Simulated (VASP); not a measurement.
# CoO (R3m) in VASP: a series of runs

The runs below take CoO through single point, with PBE.

Program: VASP 6.6.1. These are calculated values, not measurements. Logs are shortened: lines on timing, memory, paths and dates and some standing lists are left out, and cuts for length are marked.

### Step 1. The cell of the first run

It takes space group R3m (No. 160, trigonal). The conventional cell has a = 3.236 Å, b = 3.236 Å, c = 7.776 Å, α = 90.00°, β = 90.00°, γ = 120.00°. Within 2.6 Å of Co (site symmetry 3m) lie 4 O at 1.93 to 1.98 Å. Within 2.6 Å of O (site symmetry 3m) lie 4 Co at 1.93 to 1.98 Å.

### Step 2. Single point, PBE, collinear spin, ferromagnetic start

The input, INCAR:

```
  PREC = Accurate
  ENCUT = 600
  EDIFF = 1E-6
  ISMEAR = -1
  SIGMA = 0.02
  LREAL = False
  LASPH = True
  NELM = 200
  ALGO = Normal
  ISIF = 2
  LWAVE = False
  LCHARG = True
  ISPIN = 2
  MAGMOM = 2 0
  LORBIT = 11
  LMAXMIX = 4
  GGA = PE
  LELF = True
  LVHAR = True
  NBANDS = 18
  GGA_COMPAT = False
```

The input, KPOINTS:

```
Automatic mesh
0
Gamma
  13 13 13
```

The input, POSCAR:

```
CoO
1.0
    1.6180844362      0.9342014848      2.5918831459
   -1.6180844362      0.9342014848      2.5918831459
    0.0000000000     -1.8684029697      2.5918831459
Co O
1 1
Direct
    0.9989783200      0.9989783200      0.9989783200
    0.7510210300      0.7510210300      0.7510210300
```

Potentials or basis: VASP PAW PBE potentials, release 64 (Co, O).

Command:

```console
> cat potpaw_PBE.64/Co/POTCAR potpaw_PBE.64/O/POTCAR > POTCAR
> mpirun -np 1 vasp_std > vasp.out
```

OUTCAR:

```text
PREC = Accurate
   ENCUT = 600
   EDIFF = 1E-6
   ISMEAR = -1
   LREAL = False
   LASPH = True
   NELM = 200
   ISIF = 2
   ISPIN = 2
   LORBIT = 11
   GGA = PE

 ion  position               nearest neighbor table
   1  0.999  0.999  0.999-   2 1.93   2 1.98   2 1.98   2 1.98
   2  0.751  0.751  0.751-   1 1.93   1 1.98   1 1.98   1 1.98

  LATTYP: Found a trigonal (rhomboedric) cell.
 ALAT       =     3.1951193873
 COS(alpha) =     0.4870699110

  Lattice vectors:

 A1 = (   1.6180844362,   0.9342014848,   2.5918831459)
 A2 = (  -1.6180844362,   0.9342014848,   2.5918831459)
 A3 = (   0.0000000000,  -1.8684029697,   2.5918831459)

Analysis of symmetry for initial positions (statically):
=====================================================================
 Subroutine PRICEL returns:
 Original cell was already a primitive cell.

 Routine SETGRP: Setting up the symmetry group for a
 trigonal (rhombohedral) supercell.

 Subroutine GETGRP returns: Found  6 space group operations
 (whereof  6 operations were pure point group operations)
 out of a pool of 12 trial point group operations.

The static configuration has the point symmetry C_3v.

Analysis of symmetry for dynamics (positions and initial velocities):
=====================================================================
 Subroutine PRICEL returns:
 Original cell was already a primitive cell.

 Routine SETGRP: Setting up the symmetry group for a
 trigonal (rhombohedral) supercell.

 Subroutine GETGRP returns: Found  6 space group operations
 (whereof  6 operations were pure point group operations)
 out of a pool of 12 trial point group operations.

The dynamic configuration has the point symmetry C_3v.

Analysis of structural, dynamic, and magnetic symmetry:
=====================================================================
 Subroutine PRICEL returns:
 Original cell was already a primitive cell.

 Routine SETGRP: Setting up the symmetry group for a
 trigonal (rhombohedral) supercell.

 Subroutine GETGRP returns: Found  6 space group operations
 (whereof  6 operations were pure point group operations)
 out of a pool of 12 trial point group operations.

The overall configuration has the point symmetry C_3v.

 Subroutine INISYM returns: Found  6 space group operations
 (whereof  6 operations are pure point group operations),
 and found     1 'primitive' translations

----------------------------------------------------------------------------------------

                                     Primitive cell

  volume of cell :      23.5076

  direct lattice vectors                    reciprocal lattice vectors
     1.618084436  0.934201485  2.591883146     0.309007360  0.178405483  0.128606621
    -1.618084436  0.934201485  2.591883146    -0.309007360  0.178405483  0.128606621
     0.000000000 -1.868402970  2.591883146     0.000000000 -0.356810965  0.128606621

  length of vectors
     3.195119387  3.195119387  3.195119387     0.379280540  0.379280540  0.379280540

  position of ions in fractional coordinates (direct lattice)
     0.998978320  0.998978320  0.998978320
     0.751021030  0.751021030  0.751021030

  ion indices of the primitive-cell ions
   primitive index   ion index
                 1           1
                 2           2

----------------------------------------------------------------------------------------

 KPOINTS: Automatic mesh

Automatic generation of k-mesh.
 Grid dimensions read from file:
 generate k-points for:   13   13   13

 Generating k-lattice:

  Cartesian coordinates                     Fractional coordinates (reciprocal lattice)
     0.023769797  0.013723499  0.009892817     0.076923077 -0.000000000  0.000000000
    -0.023769797  0.013723499  0.009892817    -0.000000000  0.076923077  0.000000000
     0.000000000 -0.027446997  0.009892817     0.000000000  0.000000000  0.076923077

  Length of vectors
     0.029175426  0.029175426  0.029175426

  Shift w.r.t. Gamma in fractional coordinates (k-lattice)
     0.000000000  0.000000000  0.000000000

 Subroutine IBZKPT returns following result:
 ===========================================

 Found    231 irreducible k-points:

 Following reciprocal coordinates:
            Coordinates               Weight
  0.000000  0.000000  0.000000      1.000000
  0.076923  0.000000  0.000000      6.000000
  0.153846  0.000000  0.000000      6.000000
  0.230769  0.000000  0.000000      6.000000
  0.307692  0.000000  0.000000      6.000000
  0.384615  0.000000  0.000000      6.000000
[... 16 lines left out ...]
  0.384615  0.153846  0.000000     12.000000
  0.461538  0.153846  0.000000     12.000000
 [... further k-points ...]
   k-points           NKPTS =    231   k-points in BZ     NKDIM =    231   number of bands    NBANDS=     18
   number of dos      NEDOS =    301   number of ions     NIONS =      2
   total plane-waves  NPLWV =  21952
   dimension x,y,z NGX =    28 NGY =   28 NGZ =   28
   dimension x,y,z NGXF=    56 NGYF=   56 NGZF=   56
   ions per type =               1   1
   NGX,Y,Z   is equivalent  to a cutoff of  14.57, 14.57, 14.57 a.u.
   NGXF,Y,Z  is equivalent  to a cutoff of  29.14, 29.14, 29.14 a.u.
 SYSTEM =  unknown system
   PREC   = accura    normal or accurate (medium, high low for compatibility)
   ISTART =      0    job   : 0-new  1-cont  2-samecut
   ICHARG =      2    charge: 1-file 2-atom 10-const
   ISPIN  =      2    spin polarized calculation?
   LNONCOLLINEAR =      F non collinear calculations
   LSORBIT =      F    spin-orbit coupling
   LASPH  =      T    aspherical Exc in radial PAW
   ENCUT  =  600.0 eV  44.10 Ry    6.64 a.u.   6.38  6.38  6.38*2*pi/ulx,y,z
   NELM   =    200;   NELMIN=  2; NELMDL= -5     # of ELM steps
   EDIFF  = 0.1E-05   stopping-criterion for ELM
   LREAL  =      F    real-space projection
   EDIFFG = 0.1E-04   stopping-criterion for IOM
   NSW    =      0    number of steps for IOM
   IBRION =     -1    ionic relax: 0-MD 1-quasi-New 2-CG
   NFREE  =      0    steps in history (QN), initial steepest desc. (CG)
   ISIF   =      2    stress and relaxation
   ISYM   =      2    0-nonsym 1-usesym 2-fastsym
   POTIM  = 0.5000    time-step for ionic-motion
   TEBEG  =    0.0;   TEEND  =   0.0 temperature during run
   PSTRESS=    0.0 pullay stress
   NELECT =      15.0000    total number of electrons
   NUPDOWN=      -1.0000    fix difference up-down
   EMIN   =  10.00;   EMAX   =-10.00  energy-range for DOS
   EFERMI =   0.00;   METHOD = LEGACY
   ISMEAR =    -1;   SIGMA  =   0.02  broadening in eV -4-tet -1-fermi 0-gaus
   EFERMI_NEDOS =   21; number of points for ismear=-14 and -15
   IALGO  =     38    algorithm
   IMIX   =      4    mixing-type and parameters
     AMIX     =   0.40;   BMIX     =  1.00
     AMIX_MAG =   1.60;   BMIX_MAG =  1.00
  volume/ion in A,a.u.               =      11.75        79.32
  Fermi-wavevector in a.u.,A,eV,Ry     =   1.409405  2.663389 27.026915  1.986422
  Thomas-Fermi vector in A             =   2.531464
   LORBIT       =     11    0 simple, 1 ext, 2 COOP (PROOUT), +10 PAW based schemes
   GGA     = PE    functional components
   LHFCALC =     F    Hartree Fock is set to
   AEXX    =    0.0000 exact exchange contribution
   IVDW    =     0    specifies the selected vdW correction
   LEPSILON=     F    determine dielectric tensor
   LRPA    =     F    only Hartree local field effects (RPA)
 spin polarized calculation
  energy-cutoff  :      600.00
  volume of cell :       23.51
 maximum number of plane-waves:       809
 NGX is ok and might be reduce to    28

 number of electron      15.0000002 magnetization       2.8437824

 Free energy of the ion-electron system (eV)
  ---------------------------------------------------
  ext. energy  EPLUGINS =         0.00000000
  ---------------------------------------------------
  free energy    TOTEN  =       -13.35761466 eV

  energy without entropy =      -13.35542510  energy(sigma->0) =      -13.35651988

 E-fermi :   5.6723     XC(G=0): -11.0565

 val. band max:        5.6685932544   @ k =  -0.3077   0.3846   0.2308
 cond. band min:       5.6725111748   @ k =  -0.2308   0.0769  -0.0000
 fundamental gap:      0.0039179204
 Fermi energy:         5.6723170301

 spin component 1

 k-point     1 :       0.0000    0.0000    0.0000
  band No.  band energies     occupation
      1     -14.1117      1.00000
      2      -0.3397      1.00000
      3      -0.2827      1.00000
      4      -0.2827      1.00000
      5       3.4752      1.00000
      6       3.4752      1.00000
[... 10 lines left out ...]
     17      26.0185      0.00000
     18      28.1544      0.00000

 k-point     2 :       0.0769    0.0000    0.0000
  band No.  band energies     occupation
      1     -14.0796      1.00000
      2      -0.3798      1.00000
      3      -0.3042      1.00000
      4      -0.2618      1.00000
      5       3.4614      1.00000
      6       3.4629      1.00000
[... 10 lines left out ...]
     17      27.2526      0.00000
     18      28.8455      0.00000

 k-point     3 :       0.1538    0.0000    0.0000
  band No.  band energies     occupation
      1     -13.9897      1.00000
      2      -0.5774      1.00000
      3      -0.2458      1.00000
      4      -0.2044      1.00000
      5       3.4309      1.00000
      6       3.4359      1.00000
[... 10 lines left out ...]
     17      29.1446      0.00000
     18      30.1300      0.00000

 k-point     4 :       0.2308    0.0000    0.0000
  band No.  band energies     occupation
      1     -13.8612      1.00000
      2      -0.7964      1.00000
      3      -0.1598      1.00000
      4      -0.1264      1.00000
      5       3.4092      1.00000
      6       3.4176      1.00000
[... 375 lines left out ...]
      4      -0.0142      1.00000
      5       3.1264      1.00000
      6       3.5754      1.00000
[... 10 lines left out ...]
     17      30.4688      0.00000
     18      31.8145      0.00000

 k-point    23 :       0.3846    0.1538    0.0000
  band No.  band energies     occupation
      1     -13.6083      1.00000
      2      -0.9839      1.00000
      3       0.0022      1.00000
      4       0.0681      1.00000
      5       3.1564      1.00000
      6       3.5821      1.00000
[... 10 lines left out ...]
     17      30.6961      0.00000
     18      32.5461      0.00000

 k-point    24 :       0.4615    0.1538    0.0000
  band No.  band energies     occupation
      1     -13.5185      1.00000
      2      -0.9423      1.00000
      3      -0.0099      1.00000
      4       0.1233      1.00000
      5       3.1984      1.00000
      6       3.3655      1.00000
[... 10 lines left out ...]
     17      30.6547      0.00000
     18      32.1384      0.00000

 [... further k-points ...]

 spin component 2

 k-point     1 :       0.0000    0.0000    0.0000
  band No.  band energies     occupation
      1     -13.5690      1.00000
      2       0.8978      1.00000
      3       0.9770      1.00000
      4       0.9770      1.00000
      5       5.1868      1.00000
      6       5.1868      1.00000
[... 10 lines left out ...]
     17      26.5248      0.00000
     18      28.5614      0.00000

 k-point     2 :       0.0769    0.0000    0.0000
  band No.  band energies     occupation
      1     -13.5353      1.00000
      2       0.8168      1.00000
      3       0.9297      1.00000
      4       0.9902      1.00000
      5       5.1800      1.00000
      6       5.1801      1.00000
[... 10 lines left out ...]
     17      27.6942      0.00000
     18      29.2934      0.00000

 k-point     3 :       0.1538    0.0000    0.0000
  band No.  band energies     occupation
      1     -13.4409      1.00000
      2       0.4819      1.00000
      3       0.9655      1.00000
      4       1.0253      1.00000
      5       5.1712      1.00000
      6       5.1714      1.00000
[... 10 lines left out ...]
     17      29.5927      0.00000
     18      30.6175      0.00000

 k-point     4 :       0.2308    0.0000    0.0000
  band No.  band energies     occupation
      1     -13.3055      1.00000
      2       0.1005      1.00000
      3       1.0182      1.00000
      4       1.0693      1.00000
      5       5.1847      1.00000
      6       5.1862      1.00000
[... 375 lines left out ...]
      4       1.0967      1.00000
      5       4.9976      1.00000
      6       5.3411      1.00000
[... 10 lines left out ...]
     17      31.0048      0.00000
     18      32.3058      0.00000

 k-point    23 :       0.3846    0.1538    0.0000
  band No.  band energies     occupation
      1     -13.0377      1.00000
      2      -0.2861      1.00000
      3       1.0374      1.00000
      4       1.1413      1.00000
      5       5.0846      1.00000
      6       5.3953      1.00000
[... 10 lines left out ...]
     17      31.2536      0.00000
     18      33.0521      0.00000

 k-point    24 :       0.4615    0.1538    0.0000
  band No.  band energies     occupation
      1     -12.9419      1.00000
      2      -0.3578      1.00000
      3       0.9718      1.00000
      4       1.1714      1.00000
      5       5.2171      1.00000
      6       5.4290      0.99999
[... 10 lines left out ...]
     17      31.1723      0.00000
     18      32.5544      0.00000

 [... further k-points ...]
[... 5 lines left out ...]
  --------------------------------------------------------------------------------------
  -------------------------------------------------------------------------------------
  Total       -0.7784682     -0.7784682     -0.0649003      0.0000000      0.0000000      0.0000000
  in kB      -53.0570437    -53.0570437     -4.4233256      0.0000000      0.0000000      0.0000000
  external PRESSURE =     -36.8458043 kB  Pullay stress =       0.0000000 kB

 VOLUME and BASIS-vectors are now :
 -----------------------------------------------------------------------------
  energy-cutoff  :      600.00
  volume of cell :       23.51
      direct lattice vectors                 reciprocal lattice vectors
     1.618084436  0.934201485  2.591883146     0.309007360  0.178405483  0.128606621
    -1.618084436  0.934201485  2.591883146    -0.309007360  0.178405483  0.128606621
     0.000000000 -1.868402970  2.591883146     0.000000000 -0.356810965  0.128606621

 POSITION                                       TOTAL-FORCE (eV/Angst)
 -----------------------------------------------------------------------------------
      0.00000     -0.00000      7.76771         0.000000     -0.000000      0.234403
      0.00000     -0.00000      5.83968         0.000000      0.000000     -0.234403
 -----------------------------------------------------------------------------------
    total drift:                                0.000000     -0.000000      0.000111

  FREE ENERGIE OF THE ION-ELECTRON SYSTEM (eV)
  ---------------------------------------------------
  free  energy   TOTEN  =       -13.3576146594 eV

  energy  without entropy=      -13.3554251025  energy(sigma->0) =      -13.35651988

 total charge

# of ion       s       p       d       tot
------------------------------------------
    1        0.337   0.426   7.184   7.947
    2        1.548   3.430   0.000   4.979
--------------------------------------------------
tot          1.885   3.857   7.184  12.926

 magnetization (x)

# of ion       s       p       d       tot
------------------------------------------
    1        0.019   0.049   2.373   2.442
    2        0.021   0.287   0.000   0.308
--------------------------------------------------
tot          0.040   0.337   2.373   2.750
```

It took 6.2 min on 1 thread of Oxide Virtual Turin-like, shared host; peak memory 0.28 GiB.

What came out:

| Quantity | Value |
| --- | --- |
| Free energy | -13.3576 eV |
| Pressure | -3.7 GPa |
| Largest force | 0.234 eV/Å |
| Net moment | 2.84 μB per cell |
| Site moments | Co +2.44; O +0.31 μB |
| Valence electrons inside the program's atomic spheres | Co 7.95; O 4.98 |

Forces on the atoms (eV/Å):
```
Co   0.000  0.000  0.234
O    0.000  0.000 -0.234
```

Stress tensor (GPa, compression positive):
```
-5.31  0.00  0.00
 0.00 -5.31  0.00
 0.00  0.00 -0.44
```

Caveat: the cell stands under tension; a cell with one magnetic atom can't hold antiferromagnetic order, which such compounds often take; semilocal functionals often make such compounds metallic where correlation or magnetic order opens a gap, which also shifts bond lengths. With open d or f shells a metallic result of PBE can be an artefact of self-interaction; +U or a hybrid may open a gap.

### Step 3. Single point, PBE, collinear spin, ferromagnetic start

This run uses another cell than the first one, of 12.10 Å³/atom.

The input, INCAR:

```
SYSTEM = CoO
PREC = Accurate
ENCUT = 600
EDIFF = 1E-6
ISMEAR = -1
SIGMA = 0.02
LREAL = .False.
LASPH = .True.
NELM = 200
ALGO = Normal
ISIF = 2
LWAVE = .False.
LCHARG = .False.
ISPIN = 2
MAGMOM = 2 0
LORBIT = 11
LMAXMIX = 4
GGA = PE
NBANDS = 18
GGA_COMPAT = .False.
```

The input, KPOINTS:

```
Automatic mesh
0
Gamma
  13 13 13
  0 0 0
```

The input, POSCAR:

```
CoO
1.0
    1.6336438949      0.9431847425      2.6168066281
   -1.6336438949      0.9431847425      2.6168066281
    0.0000000000     -1.8863694850      2.6168066281
Co O
1 1
Direct
    0.9989783200      0.9989783200      0.9989783200
    0.7510210300      0.7510210300      0.7510210300
```

Potentials or basis: VASP PAW PBE potentials, release 64 (Co, O).

Command:

```console
> cat potpaw_PBE.64/Co/POTCAR potpaw_PBE.64/O/POTCAR > POTCAR
> mpirun -np 1 vasp_std > vasp.out
```

It took 6.3 min on 1 thread of Oxide Virtual Turin-like, shared host; peak memory 0.29 GiB.

Results (log left out):

| Quantity | Value |
| --- | --- |
| Free energy | -13.3368 eV |
| Pressure | -6.6 GPa |
| Largest force | 0.204 eV/Å |
| Net moment | 2.91 μB per cell |
| Site moments | Co +2.49; O +0.32 μB |
| Valence electrons inside the program's atomic spheres | Co 7.90; O 4.97 |

Forces in eV/Å, atoms in the order of the input:
```
Co   0.000  0.000  0.204
O    0.000  0.000 -0.204
```

Stress tensor (GPa, compression positive):
```
-8.06  0.00  0.00
 0.00 -8.06  0.00
 0.00  0.00 -3.71
```

Levels at points of the mesh, in eV from the Fermi level:
Spin up:
```csv
k point,band 7,band 8,band 9,band 10,band 11,band 12
"(0.00, 0.00, 0.00)",0.08,0.12,0.12,0.27,13.62,13.62
```
Spin down:
```csv
k point,band 2,band 3,band 4,band 5,band 6,band 7,band 8,band 9,band 10,band 11
"(0.00, 0.00, 0.00)",-4.56,-4.48,-4.48,-0.44,-0.44,0.65,2.56,2.56,2.64,14.10
```

Caveat: the cell stands under tension; a cell with one magnetic atom can't hold antiferromagnetic order, which such compounds often take; semilocal functionals often make such compounds metallic where correlation or magnetic order opens a gap, which also shifts bond lengths.
